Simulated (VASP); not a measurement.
# SiRu (P4/mmm) in VASP: further runs

Runs on SiRu. Level: PBE. Tasks: single point.

Everything below comes from runs of VASP 6.6.1. Logs are shortened: lines on timing, memory, paths and dates and some standing lists are left out, and cuts for length are marked.

### 1 The cell of the first run

Symmetry: P4/mmm, No. 123, tetragonal system. The conventional cell has a = 2.892 Å, b = 2.892 Å, c = 3.112 Å, α = 90.00°, β = 90.00°, γ = 90.00°. Si (site symmetry 4/mmm) has 8 Ru at 2.57 Å and 6 Si at 2.89 to 3.11 Å within 3.4 Å. Ru (site symmetry 4/mmm) has 8 Si at 2.57 Å and 6 Ru at 2.89 to 3.11 Å within 3.4 Å.

### 2 Single point, PBE (uniaxial strain along a: +6.0 %)

INCAR

```
PREC     = Accurate       # precision mode
ENCUT    = 520            # plane-wave cutoff, eV
EDIFF    = 1E-6           # SCF threshold, eV
ISMEAR   = 0              # smearing method
SIGMA    = 0.1            # smearing width, eV
LREAL    = F              # projectors in reciprocal space
LASPH    = T              # aspherical terms in the spheres
NELM     = 100            # most SCF steps
ALGO     = Normal         # electronic algorithm
ISIF     = 2              # what is computed and relaxed
LWAVE    = F              # write WAVECAR
LCHARG   = T              # write CHGCAR
GGA      = PE             # functional
LELF     = T              # ELF
LVHAR    = T            
NBANDS   = 16             # bands
```

KPOINTS

```
Automatic mesh
0
Gamma
  14 14 14
```

POSCAR

```
SiRu
1.0
    3.1121279127      0.0000000000      0.0000000000
    0.0000000000      2.8919301830      0.0000000000
    0.0000000000      0.0000000000      2.8919301830
Si Ru
1 1
Direct
    0.5000000000      0.5000000000      0.5000000000
    0.0000000000      0.0000000000      0.0000000000
```

Potentials or basis: VASP PAW PBE potentials, release 64 (Si, Ru_pv).

On the command line:

```
$ cat potpaw_PBE.64/Si/POTCAR potpaw_PBE.64/Ru_pv/POTCAR > POTCAR
$ mpirun -np 1 vasp_std > vasp.out
```

OUTCAR:

```text
PREC = Accurate
   ENCUT = 520
   EDIFF = 1E-6
   ISMEAR = 0
   LREAL = F
   LASPH = T
   NELM = 100
   ISIF = 2
   GGA = PE

 ion  position               nearest neighbor table
   1  0.500  0.500  0.500-   2 2.57   2 2.57   2 2.57   2 2.57   2 2.57   2 2.57   2 2.57   2 2.57

   2  0.000  0.000  0.000-   1 2.57   1 2.57   1 2.57   1 2.57   1 2.57   1 2.57   1 2.57   1 2.57

  LATTYP: Found a simple tetragonal cell.
 ALAT       =     2.8919301830
 C/A-ratio  =     1.0761421320

  Lattice vectors:

 A1 = (   0.0000000000,   2.8919301830,   0.0000000000)
 A2 = (   0.0000000000,   0.0000000000,   2.8919301830)
 A3 = (   3.1121279127,   0.0000000000,   0.0000000000)

Analysis of symmetry for initial positions (statically):
=====================================================================
 Subroutine PRICEL returns:
 Original cell was already a primitive cell.

 Routine SETGRP: Setting up the symmetry group for a
 simple tetragonal supercell.

 Subroutine GETGRP returns: Found 16 space group operations
 (whereof 16 operations were pure point group operations)
 out of a pool of 16 trial point group operations.

The static configuration has the point symmetry D_4h.

Analysis of symmetry for dynamics (positions and initial velocities):
=====================================================================
 Subroutine PRICEL returns:
 Original cell was already a primitive cell.

 Routine SETGRP: Setting up the symmetry group for a
 simple tetragonal supercell.

 Subroutine GETGRP returns: Found 16 space group operations
 (whereof 16 operations were pure point group operations)
 out of a pool of 16 trial point group operations.

The dynamic configuration has the point symmetry D_4h.

 Subroutine INISYM returns: Found 16 space group operations
 (whereof 16 operations are pure point group operations),
 and found     1 'primitive' translations

----------------------------------------------------------------------------------------

                                     Primitive cell

  volume of cell :      26.0275

  direct lattice vectors                    reciprocal lattice vectors
     3.112127913  0.000000000  0.000000000     0.321323554  0.000000000  0.000000000
     0.000000000  2.891930183  0.000000000     0.000000000  0.345789814  0.000000000
     0.000000000  0.000000000  2.891930183     0.000000000  0.000000000  0.345789814

  length of vectors
     3.112127913  2.891930183  2.891930183     0.321323554  0.345789814  0.345789814

  position of ions in fractional coordinates (direct lattice)
     0.500000000  0.500000000  0.500000000
     0.000000000  0.000000000  0.000000000

  ion indices of the primitive-cell ions
   primitive index   ion index
                 1           1
                 2           2

----------------------------------------------------------------------------------------

 KPOINTS: Automatic mesh

Automatic generation of k-mesh.
 Grid dimensions read from file:
 generate k-points for:   14   14   14

 Generating k-lattice:

  Cartesian coordinates                     Fractional coordinates (reciprocal lattice)
     0.022951682  0.000000000  0.000000000     0.071428571  0.000000000  0.000000000
     0.000000000  0.024699272  0.000000000     0.000000000  0.071428571  0.000000000
     0.000000000  0.000000000  0.024699272     0.000000000  0.000000000  0.071428571

  Length of vectors
     0.022951682  0.024699272  0.024699272

  Shift w.r.t. Gamma in fractional coordinates (k-lattice)
     0.000000000  0.000000000  0.000000000

 Subroutine IBZKPT returns following result:
 ===========================================

 Found    288 irreducible k-points:

 Following reciprocal coordinates:
            Coordinates               Weight
  0.000000  0.000000  0.000000      1.000000
  0.071429  0.000000  0.000000      2.000000
  0.142857  0.000000  0.000000      2.000000
  0.214286  0.000000  0.000000      2.000000
  0.285714  0.000000  0.000000      2.000000
  0.357143  0.000000  0.000000      2.000000
[... 16 lines left out ...]
  0.428571  0.142857  0.000000      8.000000
  0.500000  0.142857  0.000000      4.000000
 [... further k-points ...]
   k-points           NKPTS =    288   k-points in BZ     NKDIM =    288   number of bands    NBANDS=     16
   number of dos      NEDOS =    301   number of ions     NIONS =      2
   total plane-waves  NPLWV =  13824
   dimension x,y,z NGX =    24 NGY =   24 NGZ =   24
   dimension x,y,z NGXF=    48 NGYF=   48 NGZF=   48
   ions per type =               1   1
   NGX,Y,Z   is equivalent  to a cutoff of  12.82, 13.80, 13.80 a.u.
   NGXF,Y,Z  is equivalent  to a cutoff of  25.64, 27.59, 27.59 a.u.
 SYSTEM =  unknown system
   PREC   = accura    normal or accurate (medium, high low for compatibility)
   ISTART =      0    job   : 0-new  1-cont  2-samecut
   ICHARG =      2    charge: 1-file 2-atom 10-const
   ISPIN  =      1    spin polarized calculation?
   LNONCOLLINEAR =      F non collinear calculations
   LSORBIT =      F    spin-orbit coupling
   LASPH  =      T    aspherical Exc in radial PAW
   ENCUT  =  520.0 eV  38.22 Ry    6.18 a.u.   5.79  5.38  5.38*2*pi/ulx,y,z
   NELM   =    100;   NELMIN=  2; NELMDL= -5     # of ELM steps
   EDIFF  = 0.1E-05   stopping-criterion for ELM
   LREAL  =      F    real-space projection
   EDIFFG = 0.1E-04   stopping-criterion for IOM
   NSW    =      0    number of steps for IOM
   IBRION =     -1    ionic relax: 0-MD 1-quasi-New 2-CG
   NFREE  =      0    steps in history (QN), initial steepest desc. (CG)
   ISIF   =      2    stress and relaxation
   ISYM   =      2    0-nonsym 1-usesym 2-fastsym
   POTIM  = 0.5000    time-step for ionic-motion
   TEBEG  =    0.0;   TEEND  =   0.0 temperature during run
   PSTRESS=    0.0 pullay stress
   NELECT =      18.0000    total number of electrons
   NUPDOWN=      -1.0000    fix difference up-down
   EMIN   =  10.00;   EMAX   =-10.00  energy-range for DOS
   EFERMI =   0.00;   METHOD = LEGACY
   ISMEAR =     0;   SIGMA  =   0.10  broadening in eV -4-tet -1-fermi 0-gaus
   EFERMI_NEDOS =   21; number of points for ismear=-14 and -15
   IALGO  =     38    algorithm
   IMIX   =      4    mixing-type and parameters
     AMIX     =   0.40;   BMIX     =  1.00
     AMIX_MAG =   1.60;   BMIX_MAG =  1.00
  volume/ion in A,a.u.               =      13.01        87.82
  Fermi-wavevector in a.u.,A,eV,Ry     =   1.447731  2.735816 28.516806  2.095926
  Thomas-Fermi vector in A             =   2.565653
   LORBIT       =      0    0 simple, 1 ext, 2 COOP (PROOUT), +10 PAW based schemes
   GGA     = PE    functional components
   LHFCALC =     F    Hartree Fock is set to
   AEXX    =    0.0000 exact exchange contribution
   IVDW    =     0    specifies the selected vdW correction
   LEPSILON=     F    determine dielectric tensor
   LRPA    =     F    only Hartree local field effects (RPA)
 non-spin polarized calculation
 Gauss-broadening in eV      SIGMA  =   0.10
  energy-cutoff  :      520.00
  volume of cell :       26.03
 maximum number of plane-waves:       716
 NGX is ok and might be reduce to    24
   NGX = 11   NGY = 11   NGZ = 11

 number of electron      18.0000001 magnetization

 Free energy of the ion-electron system (eV)
  ---------------------------------------------------
  ext. energy  EPLUGINS =         0.00000000
  ---------------------------------------------------
  free energy    TOTEN  =       -15.80175369 eV

  energy without entropy =      -15.79952465  energy(sigma->0) =      -15.80063917

 E-fermi :  12.6662     XC(G=0): -12.9903

 val. band max:       12.6605878291   @ k =   0.3571   0.0714   0.0000
 cond. band min:      12.6817932070   @ k =   0.3571   0.4286   0.4286
 fundamental gap:      0.0212053779
 Fermi energy:        12.6662102524

 k-point     1 :       0.0000    0.0000    0.0000
  band No.  band energies     occupation
      1     -30.2720      2.00000
      2     -30.0818      2.00000
      3     -30.0818      2.00000
      4      -0.2007      2.00000
      5       7.7809      2.00000
      6       7.9007      2.00000
[... 8 lines left out ...]
     15      23.7028      0.00000
     16      23.8257      0.00000

 k-point     2 :       0.0714    0.0000    0.0000
  band No.  band energies     occupation
      1     -30.2794      2.00000
      2     -30.0812      2.00000
      3     -30.0812      2.00000
      4      -0.1140      2.00000
      5       7.7524      2.00000
      6       7.9315      2.00000
[... 8 lines left out ...]
     15      23.7078      0.00000
     16      23.8993      0.00000

 k-point     3 :       0.1429    0.0000    0.0000
  band No.  band energies     occupation
      1     -30.3000      2.00000
      2     -30.0796      2.00000
      3     -30.0796      2.00000
      4       0.1424      2.00000
      5       7.6242      2.00000
      6       8.0199      2.00000
[... 8 lines left out ...]
     15      23.7135      0.00000
     16      24.3379      0.00000

 k-point     4 :       0.2143    0.0000    0.0000
  band No.  band energies     occupation
      1     -30.3297      2.00000
      2     -30.0772      2.00000
      3     -30.0772      2.00000
      4       0.5579      2.00000
      5       7.2929      2.00000
      6       8.1532      2.00000
[... 8 lines left out ...]
     15      23.7160      0.00000
     16      25.6053      0.00000
[... 324 lines left out ...]
 k-point    22 :       0.3571    0.1429    0.0000
  band No.  band energies     occupation
      1     -30.3850      2.00000
      2     -30.1271      2.00000
      3     -30.0673      2.00000
      4       2.0333      2.00000
      5       6.1690      2.00000
      6       8.5821      2.00000
[... 8 lines left out ...]
     15      23.7182      0.00000
     16      24.6432      0.00000

 k-point    23 :       0.4286    0.1429    0.0000
  band No.  band energies     occupation
      1     -30.4050      2.00000
      2     -30.1252      2.00000
      3     -30.0657      2.00000
      4       2.6250      2.00000
      5       5.4598      2.00000
      6       8.7586      2.00000
[... 8 lines left out ...]
     15      23.7179      0.00000
     16      23.9813      0.00000

 k-point    24 :       0.5000    0.1429    0.0000
  band No.  band energies     occupation
      1     -30.4122      2.00000
      2     -30.1246      2.00000
      3     -30.0651      2.00000
      4       2.9239      2.00000
      5       5.1165      2.00000
      6       8.8436      2.00000
[... 8 lines left out ...]
     15      23.6166      0.00000
     16      23.7178      0.00000

 [... further k-points ...]
[... 5 lines left out ...]
  --------------------------------------------------------------------------------------
  -------------------------------------------------------------------------------------
  Total       -3.2992784      0.2504521      0.2504521      0.0000000      0.0000000     -0.0000000
  in kB     -203.0937239     15.4170805     15.4170805      0.0000000      0.0000000     -0.0000000
  external PRESSURE =     -57.4198543 kB  Pullay stress =       0.0000000 kB

 VOLUME and BASIS-vectors are now :
 -----------------------------------------------------------------------------
  energy-cutoff  :      520.00
  volume of cell :       26.03
      direct lattice vectors                 reciprocal lattice vectors
     3.112127913  0.000000000  0.000000000     0.321323554  0.000000000  0.000000000
     0.000000000  2.891930183  0.000000000     0.000000000  0.345789814  0.000000000
     0.000000000  0.000000000  2.891930183     0.000000000  0.000000000  0.345789814

 POSITION                                       TOTAL-FORCE (eV/Angst)
 -----------------------------------------------------------------------------------
      1.55606      1.44597      1.44597         0.000000      0.000000      0.000000
      0.00000      0.00000      0.00000         0.000000      0.000000      0.000000
 -----------------------------------------------------------------------------------
    total drift:                                0.000000      0.000000      0.000000

  FREE ENERGIE OF THE ION-ELECTRON SYSTEM (eV)
  ---------------------------------------------------
  free  energy   TOTEN  =       -15.8017536856 eV

  energy  without entropy=      -15.7995246483  energy(sigma->0) =      -15.80063917
```

Run time: 37 s. Hardware: 1 thread of Intel Xeon Platinum 8488C (Sapphire Rapids), shared host; peak memory 0.23 GiB.

What came out:

```yaml
Free_energy: -15.8018 eV
Pressure: -5.7 GPa
Band_gap_on_the_k_mesh: zero (band 9 reaches 13.69 eV, above the bottom of band 10 at 12.31 eV)
```

Caveat: the cell differs from its parent crystal (uniaxial strain along a: +6.0 %).

### 3 Single point, PBE (uniaxial strain along a: +6.0 %)

INCAR

```
SYSTEM = SiRu
ALGO     = Normal         ! electronic algorithm
EDIFF    = 1E-6           ! SCF threshold, eV
ENCUT    = 600            ! plane-wave cutoff, eV
GGA      = PE             ! functional
GGA_COMPAT= .FALSE.      
ISIF     = 2              ! what is computed and relaxed
ISMEAR   = 0              ! smearing method
LASPH    = .TRUE.         ! aspherical terms in the spheres
LCHARG   = .FALSE.        ! write CHGCAR
LREAL    = .FALSE.        ! projectors in reciprocal space
LWAVE    = .FALSE.        ! write WAVECAR
NBANDS   = 17             ! bands
NELM     = 120            ! most SCF steps
PREC     = Accurate       ! precision mode
SIGMA    = 0.1            ! smearing width, eV
```

KPOINTS

```
k-points
0
G
  14 14 14
  0 0 0
```

POSCAR is that of step 2.

Potentials or basis: VASP PAW PBE potentials, release 64 (Si, Ru_sv).

On the command line:

```
$ cat potpaw_PBE.64/Si/POTCAR potpaw_PBE.64/Ru_sv/POTCAR > POTCAR
$ mpirun -np 1 vasp_std > vasp.out
```

Run time: 52 s. Hardware: 1 thread of Intel Xeon Platinum 8559C (Emerald Rapids), shared host; peak memory 0.26 GiB.

The run converged. Its results:

```yaml
Free_energy: -15.8499 eV
Pressure: -5.9 GPa
Band_gap_on_the_k_mesh: zero (band 10 reaches 14.91 eV, above the bottom of band 11 at 13.53 eV)
```

Stress tensor (GPa, compression positive):
```
-20.47   0.00   0.00
  0.00   1.37   0.00
  0.00   0.00   1.37
```

Levels at points of the mesh, in eV from the Fermi level:
```tsv
k point	band 6	band 7	band 8	band 9	band 10	band 11	band 12	band 13	band 14	band 15
(0.00, 0.00, 0.00)	-4.88	-4.77	-1.03	-1.03	-0.49	1.22	3.18	3.18	8.91	8.97
(0.50, 0.00, 0.00)	-8.00	-4.06	-2.86	-2.86	-0.28	0.18	5.56	8.50	8.50	9.93
(0.00, 0.50, 0.00)	-8.00	-3.85	-3.84	-2.76	-0.66	1.47	5.45	7.98	8.07	8.70
(0.50, 0.50, 0.00)	-4.57	-4.34	-3.87	-2.15	-2.01	0.30	2.86	4.01	6.23	11.91
(0.00, 0.50, 0.50)	-4.16	-3.95	-3.95	-2.82	-2.82	0.96	2.77	4.82	4.83	12.28
(0.50, 0.50, 0.50)	-6.76	-6.69	-3.36	0.36	1.02	2.37	2.95	2.95	5.62	5.62
```

Caveat: the cell differs from its parent crystal (uniaxial strain along a: +6.0 %).
